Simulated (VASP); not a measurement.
# LiW (Pm-3m) in VASP: relaxation of cell and atoms with PBEsol

Aim: the relaxation of cell and atoms of LiW with PBEsol.

Program: VASP 6.6.1. These are calculated values, not measurements. Logs are shortened: lines on timing, memory, paths and dates and some standing lists are left out, and cuts for length are marked.

## 1. The cell of the first run

It takes space group Pm-3m (No. 221, cubic). The conventional cell has a = 3.335 Å, b = 3.335 Å, c = 3.335 Å, α = 90.00°, β = 90.00°, γ = 90.00°. Within 3.8 Å of Li (site symmetry m-3m) lie 8 W at 2.89 Å and 6 Li at 3.33 Å. Within 3.8 Å of W (site symmetry m-3m) lie 8 Li at 2.89 Å and 6 W at 3.33 Å.

## 2. Relaxation of cell and atoms, PBEsol

File INCAR:

```
SYSTEM = LiW
PREC = Accurate
ENCUT = 750
EDIFF = 1E-7
ISMEAR = -1
SIGMA = 0.05
LREAL = .False.
LASPH = .True.
NELM = 120
ALGO = Normal
ISIF = 3
LWAVE = .False.
LCHARG = .False.
GGA = PS
IBRION = 2
NSW = 80
EDIFFG = -0.03
GGA_COMPAT = .False.
NELMIN = 4
```

File KPOINTS:

```
Automatic mesh
0
Gamma
  7 7 7
  0 0 0
```

File POSCAR:

```
LiW
1.0
    3.3350000000      0.0000000000      0.0000000000
    0.0000000000      3.3350000000      0.0000000000
    0.0000000000      0.0000000000      3.3350000000
Li W
1 1
Direct
    0.0000000000      0.0000000000      0.0000000000
    0.5000000000      0.5000000000      0.5000000000
```

Potentials or basis: VASP PAW PBE potentials, release 64 (Li_sv, W_sv).

Command:

```
$ cat potpaw_PBE.64/Li_sv/POTCAR potpaw_PBE.64/W_sv/POTCAR > POTCAR
$ mpirun -np 1 vasp_std > vasp.out
```

OUTCAR:

```text
SYSTEM = LiW
   PREC = Accurate
   ENCUT = 750
   EDIFF = 1E-7
   ISMEAR = -1
   LREAL = .False.
   LASPH = .True.
   NELM = 120
   ISIF = 3
   GGA = PS
   IBRION = 2
   NSW = 80
   EDIFFG = -0.03
   NELMIN = 4

 ion  position               nearest neighbor table
   1  0.000  0.000  0.000-   2 2.89   2 2.89   2 2.89   2 2.89   2 2.89   2 2.89   2 2.89   2 2.89

   2  0.500  0.500  0.500-   1 2.89   1 2.89   1 2.89   1 2.89   1 2.89   1 2.89   1 2.89   1 2.89

  LATTYP: Found a simple cubic cell.
 ALAT       =     3.3350000000

  Lattice vectors:

 A1 = (   3.3350000000,   0.0000000000,   0.0000000000)
 A2 = (   0.0000000000,   3.3350000000,   0.0000000000)
 A3 = (   0.0000000000,   0.0000000000,   3.3350000000)

Analysis of symmetry for initial positions (statically):
=====================================================================
 Subroutine PRICEL returns:
 Original cell was already a primitive cell.

 Routine SETGRP: Setting up the symmetry group for a
 simple cubic supercell.

 Subroutine GETGRP returns: Found 48 space group operations
 (whereof 48 operations were pure point group operations)
 out of a pool of 48 trial point group operations.

The static configuration has the point symmetry O_h .

Analysis of symmetry for dynamics (positions and initial velocities):
=====================================================================
 Subroutine PRICEL returns:
 Original cell was already a primitive cell.

 Routine SETGRP: Setting up the symmetry group for a
 simple cubic supercell.

 Subroutine GETGRP returns: Found 48 space group operations
 (whereof 48 operations were pure point group operations)
 out of a pool of 48 trial point group operations.

The dynamic configuration has the point symmetry O_h .

 Subroutine INISYM returns: Found 48 space group operations
 (whereof 48 operations are pure point group operations),
 and found     1 'primitive' translations

----------------------------------------------------------------------------------------

                                     Primitive cell

  volume of cell :      37.0926

  direct lattice vectors                    reciprocal lattice vectors
     3.335000000  0.000000000  0.000000000     0.299850075  0.000000000  0.000000000
     0.000000000  3.335000000  0.000000000     0.000000000  0.299850075  0.000000000
     0.000000000  0.000000000  3.335000000     0.000000000  0.000000000  0.299850075

  length of vectors
     3.335000000  3.335000000  3.335000000     0.299850075  0.299850075  0.299850075

  position of ions in fractional coordinates (direct lattice)
     0.000000000  0.000000000  0.000000000
     0.500000000  0.500000000  0.500000000

  ion indices of the primitive-cell ions
   primitive index   ion index
                 1           1
                 2           2

----------------------------------------------------------------------------------------

 KPOINTS: Automatic mesh

Automatic generation of k-mesh.
 Grid dimensions read from file:
 generate k-points for:    7    7    7

 Generating k-lattice:

  Cartesian coordinates                     Fractional coordinates (reciprocal lattice)
     0.042835725  0.000000000  0.000000000     0.142857143  0.000000000  0.000000000
     0.000000000  0.042835725  0.000000000     0.000000000  0.142857143  0.000000000
     0.000000000  0.000000000  0.042835725     0.000000000  0.000000000  0.142857143

  Length of vectors
     0.042835725  0.042835725  0.042835725

  Shift w.r.t. Gamma in fractional coordinates (k-lattice)
     0.000000000  0.000000000  0.000000000

 Subroutine IBZKPT returns following result:
 ===========================================

 Found     20 irreducible k-points:

 Following reciprocal coordinates:
            Coordinates               Weight
  0.000000  0.000000  0.000000      1.000000
  0.142857  0.000000  0.000000      6.000000
  0.285714  0.000000  0.000000      6.000000
  0.428571  0.000000  0.000000      6.000000
  0.142857  0.142857  0.000000     12.000000
  0.285714  0.142857  0.000000     24.000000
[... 12 lines left out ...]
  0.428571  0.428571  0.285714     24.000000
  0.428571  0.428571  0.428571      8.000000
   k-points           NKPTS =     20   k-points in BZ     NKDIM =     20   number of bands    NBANDS=     12
   number of dos      NEDOS =    301   number of ions     NIONS =      2
   total plane-waves  NPLWV =  27000
   dimension x,y,z NGX =    30 NGY =   30 NGZ =   30
   dimension x,y,z NGXF=    60 NGYF=   60 NGZF=   60
   ions per type =               1   1
   NGX,Y,Z   is equivalent  to a cutoff of  14.95, 14.95, 14.95 a.u.
   NGXF,Y,Z  is equivalent  to a cutoff of  29.91, 29.91, 29.91 a.u.
 SYSTEM =  LiW
   PREC   = accura    normal or accurate (medium, high low for compatibility)
   ISTART =      0    job   : 0-new  1-cont  2-samecut
   ICHARG =      2    charge: 1-file 2-atom 10-const
   ISPIN  =      1    spin polarized calculation?
   LNONCOLLINEAR =      F non collinear calculations
   LSORBIT =      F    spin-orbit coupling
   LASPH  =      T    aspherical Exc in radial PAW
   ENCUT  =  750.0 eV  55.12 Ry    7.42 a.u.   7.45  7.45  7.45*2*pi/ulx,y,z
   NELM   =    120;   NELMIN=  4; NELMDL= -5     # of ELM steps
   EDIFF  = 0.1E-06   stopping-criterion for ELM
   LREAL  =      F    real-space projection
   EDIFFG = -.3E-01   stopping-criterion for IOM
   NSW    =     80    number of steps for IOM
   IBRION =      2    ionic relax: 0-MD 1-quasi-New 2-CG
   NFREE  =      1    steps in history (QN), initial steepest desc. (CG)
   ISIF   =      3    stress and relaxation
   ISYM   =      2    0-nonsym 1-usesym 2-fastsym
   POTIM  = 0.5000    time-step for ionic-motion
   TEBEG  =    0.0;   TEEND  =   0.0 temperature during run
   PSTRESS=    0.0 pullay stress
   NELECT =      17.0000    total number of electrons
   NUPDOWN=      -1.0000    fix difference up-down
   EMIN   =  10.00;   EMAX   =-10.00  energy-range for DOS
   EFERMI =   0.00;   METHOD = LEGACY
   ISMEAR =    -1;   SIGMA  =   0.05  broadening in eV -4-tet -1-fermi 0-gaus
   EFERMI_NEDOS =   21; number of points for ismear=-14 and -15
   IALGO  =     38    algorithm
   IMIX   =      4    mixing-type and parameters
     AMIX     =   0.40;   BMIX     =  1.00
     AMIX_MAG =   1.60;   BMIX_MAG =  1.00
  volume/ion in A,a.u.               =      18.55       125.16
  Fermi-wavevector in a.u.,A,eV,Ry     =   1.262201  2.385215 21.676152  1.593152
  Thomas-Fermi vector in A             =   2.395622
   LORBIT       =      0    0 simple, 1 ext, 2 COOP (PROOUT), +10 PAW based schemes
   GGA     = PS    functional components
   LHFCALC =     F    Hartree Fock is set to
   AEXX    =    0.0000 exact exchange contribution
   IVDW    =     0    specifies the selected vdW correction
   LEPSILON=     F    determine dielectric tensor
   LRPA    =     F    only Hartree local field effects (RPA)
 conjugate gradient relaxation of ions
 non-spin polarized calculation
  energy-cutoff  :      750.00
  volume of cell :       37.09
 maximum number of plane-waves:      1759
 NGX is ok and might be reduce to    30

--------------------------------------- Ionic step        1  -------------------------------------------

 number of electron      16.9999997 magnetization

 Free energy of the ion-electron system (eV)
  ---------------------------------------------------
  ext. energy  EPLUGINS =         0.00000000
  ---------------------------------------------------
  free energy    TOTEN  =       -12.39101966 eV

  energy without entropy =      -12.36049383  energy(sigma->0) =      -12.37575674

------------------------ aborting loop because EDIFF is reached ----------------------------------------

  FORCE on cell =-STRESS in cart. coord.  units (eV):
  Direction    XX          YY          ZZ          XY          YZ          ZX
  --------------------------------------------------------------------------------------
  -------------------------------------------------------------------------------------
  Total       -5.6235338     -5.6235338     -5.6235338      0.0000000     -0.0000000      0.0000000
  in kB     -242.9027187   -242.9027187   -242.9027187      0.0000000     -0.0000000      0.0000000
  external PRESSURE =    -242.9027187 kB  Pullay stress =       0.0000000 kB

 VOLUME and BASIS-vectors are now :
 -----------------------------------------------------------------------------
  energy-cutoff  :      750.00
  volume of cell :       37.09
      direct lattice vectors                 reciprocal lattice vectors
     3.335000000  0.000000000  0.000000000     0.299850075  0.000000000  0.000000000
     0.000000000  3.335000000  0.000000000     0.000000000  0.299850075  0.000000000
     0.000000000  0.000000000  3.335000000     0.000000000  0.000000000  0.299850075
[... 37 lines left out ...]
 POSITION                                       TOTAL-FORCE (eV/Angst)
 -----------------------------------------------------------------------------------
      0.00000      0.00000      0.00000         0.000000      0.000000      0.000000
      1.44131      1.44131      1.44131        -0.000000     -0.000000     -0.000000
 -----------------------------------------------------------------------------------
    total drift:                                0.000000      0.000000      0.000000

  FREE ENERGIE OF THE ION-ELECTRON SYSTEM (eV)
  ---------------------------------------------------
  free  energy   TOTEN  =       -13.5376175612 eV

  energy  without entropy=      -13.5233558608  energy(sigma->0) =      -13.53048671

--------------------------------------- Ionic step        3  -------------------------------------------

 number of electron      17.0000003 magnetization

 Free energy of the ion-electron system (eV)
  ---------------------------------------------------
  ext. energy  EPLUGINS =         0.00000000
  ---------------------------------------------------
  free energy    TOTEN  =       -13.59460212 eV

  energy without entropy =      -13.57748530  energy(sigma->0) =      -13.58604371

 E-fermi :   7.9975     XC(G=0): -12.0998

 val. band max:        7.9328658412   @ k =   0.2857   0.1429   0.1429
 cond. band min:       8.0145079866   @ k =   0.4286   0.1429   0.0000
 fundamental gap:      0.0816421454
 Fermi energy:         7.9975035374

 k-point     1 :       0.0000    0.0000    0.0000
  band No.  band energies     occupation
      1     -66.0699      2.00000
      2     -35.9436      2.00000
      3     -30.0517      2.00000
      4     -30.0517      2.00000
      5     -30.0517      2.00000
      6       0.5077      2.00000
      7       4.6978      2.00000
      8       4.6978      2.00000
      9      10.6139      0.00000
     10      10.6139      0.00000
     11      10.6139      0.00000
     12      15.8255      0.00000

 k-point     2 :       0.1429    0.0000    0.0000
  band No.  band energies     occupation
      1     -66.0656      2.00000
      2     -35.9439      2.00000
      3     -30.1339      2.00000
      4     -30.0441      2.00000
      5     -30.0441      2.00000
      6       0.8697      2.00000
      7       4.8308      2.00000
      8       5.0214      2.00000
      9       9.8360      0.00000
     10       9.8360      0.00000
     11      10.6675      0.00000
     12      15.0628      0.00000
[... 290 lines left out ...]
 POSITION                                       TOTAL-FORCE (eV/Angst)
 -----------------------------------------------------------------------------------
      0.00000      0.00000      0.00000         0.000000      0.000000      0.000000
      1.47419      1.47419      1.47419        -0.000000     -0.000000      0.000000
 -----------------------------------------------------------------------------------
    total drift:                                0.000000      0.000000      0.000000

  FREE ENERGIE OF THE ION-ELECTRON SYSTEM (eV)
  ---------------------------------------------------
  free  energy   TOTEN  =       -13.5946021174 eV

  energy  without entropy=      -13.5774853047  energy(sigma->0) =      -13.58604371

 reached required accuracy - stopping structural energy minimisation
```

Run time: 31 s. Hardware: 1 thread of Intel Xeon (Emerald Rapids), shared host; peak memory 0.19 GiB.

What came out:

- Free energy: -13.5946 eV
- Relaxed volume: 12.82 Å³/atom
- Relaxed cell: a = 2.948 Å, b = 2.948 Å, c = 2.948 Å, α = 90.00°, β = 90.00°, γ = 90.00°
- Space group after relaxing (to 0.1 Å): Pm-3m (No. 221)
- Energy gained by relaxing: 601.8 meV/atom
- Ionic steps: 3
- Pressure after relaxing: 0.1 GPa
- Band gap on the k mesh: zero (an odd number of electrons rules out a gap without spin polarisation)

Step by step:
| step | energy change (eV) | largest force (eV/Å) | pressure (GPa) | volume (Å³) |
| --- | --- | --- | --- | --- |
| 1 | 0.0000 | 0.0000 | -24.29 | 37.09 |
| 2 | -1.1466 | 0.0000 | 11.41 | 23.95 |
| 3 | -1.2036 | 0.0000 | 0.09 | 25.63 |

Final structure:
```
Li W
1.0
     2.94839    0.00000    0.00000
     0.00000    2.94839    0.00000
     0.00000    0.00000    2.94839
Li W
1 1
Direct
  0.00000 0.00000 0.00000
  0.50000 0.50000 0.50000
```

Caveat: the volume moved by over 15 % at a fixed basis, so the end points are rough; the PAW data sets were made with another functional, which shifts forces and pressure a little; spin-orbit coupling is left out, which moves the levels of the heavy elements.

The gap in the log of VASP goes by the Fermi energy; the results here count the filled bands.